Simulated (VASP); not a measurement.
Crystal: Co.

```
Co
1.0
     2.48736    0.00000    0.00000
    -1.24368    2.15412    0.00000
     0.00000    0.00000    4.06329
Co
2
Direct
  0.33333 0.66667 0.74014
  0.66667 0.33333 0.25986
```

| Item | Value |
| --- | --- |
| Program | VASP 6.6.1 |
| Task | relaxation of cell and atoms |
| Functional | PBEsol |
| Dispersion | D4 |
| Potentials or basis | VASP PAW PBE potentials, release 64 (Co) |
| Cutoff | 600 eV |
| k mesh | 12 × 12 × 7 |
| Occupations | fermi-dirac, width 0.05 eV |
| Spin | collinear spin, ferromagnetic start |
| Starting moments | [2.0, 2.0] μB |

At the start: pressure -13.4 GPa; volume 10.89 Å³/atom.

Q: Where does the relaxation end?

A: Over 7 steps the energy falls by 43.7 meV/atom and the volume is 10.16 Å³/atom (-6.7 %); space group P-3m1 (No. 164, to 0.1 Å) before, P6_3/mmc (No. 194, to 0.1 Å); moment 3.06 μB per cell.

The path:
```
step  energy change (eV)  largest force (eV/Å)  pressure (GPa)  volume (Å³)
   1              0.0000                0.4289          -13.41        21.77
   2             -0.0039                0.4704           20.32        19.02
   3             -0.0721                0.5110            1.07        20.29
   4             -0.0868                0.0886            0.72        20.26
   5             -0.0872                0.0004            0.83        20.26
   6             -0.0871                0.0035           -0.92        20.40
   7             -0.0874                0.0016            0.03        20.32
```

Final structure:
```
Co
1.0
     2.44073    0.00000    0.00000
    -1.22036    2.11373    0.00000
     0.00000    0.00000    3.93904
Co
2
Direct
  0.33333 0.66667 0.74998
  0.66667 0.33333 0.25002
```

Caveat: the PAW data sets were made with another functional, which shifts forces and pressure a little.

Time and hardware: the PBEsol+D4 cell relaxation behind this (2 atoms in its input) took 3.7 min on one MPI rank of Intel Xeon Platinum 8488C (Sapphire Rapids). Command: `mpirun -np 1 vasp_std > vasp.out`. The host was shared with other jobs.
